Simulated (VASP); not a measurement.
# Cs2Mo2PbO8 (R-3m) in VASP: notebook, part 2 of 2

VASP 6.6.1.

**3. Single point, PBE**

This run uses another cell than the first one, of 19.69 Å³/atom.

File INCAR:

```
SYSTEM = Cs2Mo2PbO8
PREC = Accurate
ENCUT = 520
EDIFF = 1E-7
ISMEAR = 0
SIGMA = 0.1
LREAL = .False.
LASPH = .True.
NELM = 100
ALGO = Normal
ISIF = 2
LWAVE = .False.
LCHARG = .False.
GGA = PE
NBANDS = 66
```

File KPOINTS:

```
regular mesh
0
Gamma
  3 3 3
  0 0 0
```

File POSCAR:

```
Cs2Mo2PbO8
1.0
    3.1063000000      1.7934231400      7.6590000000
   -3.1063000000      1.7934231400      7.6590000000
    0.0000000000     -3.5868462800      7.6590000000
Cs Pb Mo O
2 1 2 8
Direct
    0.7960000000      0.7960000000      0.7960000000
    0.2040000000      0.2040000000      0.2040000000
    1.0000000000      0.0000000000      0.0000000000
    0.5960000000      0.5960000000      0.5960000000
    0.4040000000      0.4040000000      0.4040000000
    0.6650000000      0.6650000000      0.6650000000
    0.3350000000      0.3350000000      0.3350000000
    0.2520000000      0.7170000000      0.7170000000
    0.7170000000      0.7170000000      0.2520000000
    0.7170000000      0.2520000000      0.7170000000
    0.7480000000      0.2830000000      0.2830000000
    0.2830000000      0.7480000000      0.2830000000
    0.2830000000      0.2830000000      0.7480000000
```

Potentials or basis: VASP PAW PBE potentials, release 64 (Cs_sv, Pb_d, Mo_sv, O).

Started as:

```
cat potpaw_PBE.64/Cs_sv/POTCAR potpaw_PBE.64/Pb_d/POTCAR potpaw_PBE.64/Mo_sv/POTCAR potpaw_PBE.64/O/POTCAR > POTCAR
mpirun -np 1 vasp_std > vasp.out
```

OUTCAR:

```text
SYSTEM = Cs2Mo2PbO8
   PREC = Accurate
   ENCUT = 520
   EDIFF = 1E-7
   ISMEAR = 0
   LREAL = .False.
   LASPH = .True.
   NELM = 100
   ISIF = 2
   GGA = PE

 ion  position               nearest neighbor table
   1  0.796  0.796  0.796-
   2  0.204  0.204  0.204-
   3  0.000  0.000  0.000-
   4  0.596  0.596  0.596-   6 1.59   9 1.84   8 1.84  10 1.84
   5  0.404  0.404  0.404-   7 1.59  13 1.84  12 1.84  11 1.84
   6  0.665  0.665  0.665-   4 1.59
   7  0.335  0.335  0.335-   5 1.59
   8  0.252  0.717  0.717-   4 1.84
[... 623 lines left out ...]

 VOLUME and BASIS-vectors are now :
 -----------------------------------------------------------------------------
  energy-cutoff  :      520.00
  volume of cell :      256.01
      direct lattice vectors                 reciprocal lattice vectors
     3.106300000  1.793423140  7.659000000     0.160963204  0.092932149  0.043521783
    -3.106300000  1.793423140  7.659000000    -0.160963204  0.092932149  0.043521783
     0.000000000 -3.586846280  7.659000000     0.000000000 -0.185864298  0.043521783

 POSITION                                       TOTAL-FORCE (eV/Angst)
 -----------------------------------------------------------------------------------
      0.00000      0.00000     18.28969         0.000000     -0.000000      0.283833
      0.00000      0.00000      4.68731         0.000000     -0.000000     -0.283833
      0.00000      0.00000      0.00000         0.000000     -0.000000      0.000000
      0.00000      0.00000     13.69429         0.000000     -0.000000    -14.334600
      0.00000      0.00000      9.28271         0.000000     -0.000000     14.334600
      0.00000      0.00000     15.27970         0.000000     -0.000000     10.548217
      0.00000      0.00000      7.69730         0.000000     -0.000000    -10.548217
     -1.44443     -0.83394     12.91307         0.444719      0.256759      2.177739
      0.00000      1.66788     12.91307         0.000000     -0.513517      2.177739
      1.44443     -0.83394     12.91307        -0.444719      0.256759      2.177739
      1.44443      0.83394     10.06393        -0.444719     -0.256759     -2.177739
     -1.44443      0.83394     10.06393         0.444719     -0.256759     -2.177739
      0.00000     -1.66788     10.06393         0.000000      0.513517     -2.177739
 -----------------------------------------------------------------------------------
    total drift:                               -0.000000      0.000000     -0.000000

  FREE ENERGIE OF THE ION-ELECTRON SYSTEM (eV)
  ---------------------------------------------------
  free  energy   TOTEN  =       -88.9195488448 eV

  energy  without entropy=      -88.9195488448  energy(sigma->0) =      -88.91954884
```

OSZICAR:

```text
N       E                     dE             d eps       ncg     rms          rms(c)
DAV:   1     0.117628683034E+04    0.11763E+04   -0.56665E+04   840   0.160E+03
DAV:   2     0.352417309516E+02   -0.11410E+04   -0.10852E+04   914   0.430E+02
DAV:   3    -0.108569797950E+03   -0.14381E+03   -0.14160E+03   974   0.160E+02
DAV:   4    -0.114605931197E+03   -0.60361E+01   -0.60055E+01   992   0.370E+01
DAV:   5    -0.114838488560E+03   -0.23256E+00   -0.23242E+00  1072   0.669E+00    0.923E+01
DAV:   6    -0.933559830052E+02    0.21483E+02   -0.14553E+02   850   0.588E+01    0.186E+01
DAV:   7    -0.907488698899E+02    0.26071E+01   -0.50955E+01   912   0.376E+01    0.288E+01
DAV:   8    -0.890006287341E+02    0.17482E+01   -0.52128E+00   952   0.164E+01    0.694E+00
DAV:   9    -0.889214357531E+02    0.79193E-01   -0.92193E-01  1048   0.459E+00    0.151E+00
DAV:  10    -0.889228793007E+02   -0.14435E-02   -0.14619E-01  1000   0.236E+00    0.751E-01
DAV:  11    -0.889181905007E+02    0.46888E-02   -0.23101E-02  1048   0.814E-01    0.261E-01
DAV:  12    -0.889194650836E+02   -0.12746E-02   -0.31204E-03   920   0.281E-01    0.883E-02
DAV:  13    -0.889195455854E+02   -0.80502E-04   -0.12165E-03  1040   0.219E-01    0.560E-02
DAV:  14    -0.889195414628E+02    0.41226E-05   -0.26910E-04  1064   0.793E-02    0.239E-02
DAV:  15    -0.889195468765E+02   -0.54137E-05   -0.86011E-05   992   0.502E-02    0.915E-03
DAV:  16    -0.889195486663E+02   -0.17897E-05   -0.12655E-05   960   0.158E-02    0.586E-03
DAV:  17    -0.889195487864E+02   -0.12014E-06   -0.19471E-06  1016   0.740E-03    0.109E-03
DAV:  18    -0.889195488448E+02   -0.58395E-07   -0.21860E-07   688   0.224E-03
   1 F= -.88919549E+02 E0= -.88919549E+02  d E =-.621413E-14
```

It took 4.7 min on 1 thread of Intel Xeon Platinum 8259CL at 2.50GHz (Skylake/Cascade Lake), shared host; peak memory 0.62 GiB.

Results:

```yaml
Free_energy: -88.9195 eV
Pressure: 4.5 GPa
Largest_force: 14.335 eV/Å
Band_gap_on_the_k_mesh: 2.32 eV (least direct gap 2.50 eV)
```

Forces in eV/Å, atoms in the order of the input:
```
Cs    0.000   0.000   0.284
Cs    0.000   0.000  -0.284
Pb    0.000   0.000   0.000
Mo    0.000   0.000 -14.335
Mo    0.000   0.000  14.335
O     0.000   0.000  10.548
O     0.000   0.000 -10.548
O     0.445   0.257   2.178
O     0.000  -0.514   2.178
O    -0.445   0.257   2.178
O    -0.445  -0.257  -2.178
O     0.445  -0.257  -2.178
O     0.000   0.514  -2.178
```

Caveat: the stress differs along the axes, from -1 to 15 GPa; spin-orbit coupling is left out, which moves the levels of the heavy elements; forces of over 1 eV/Å act on the atoms, so gaps and moduli don't describe the material at rest. A k mesh can miss the band edges.
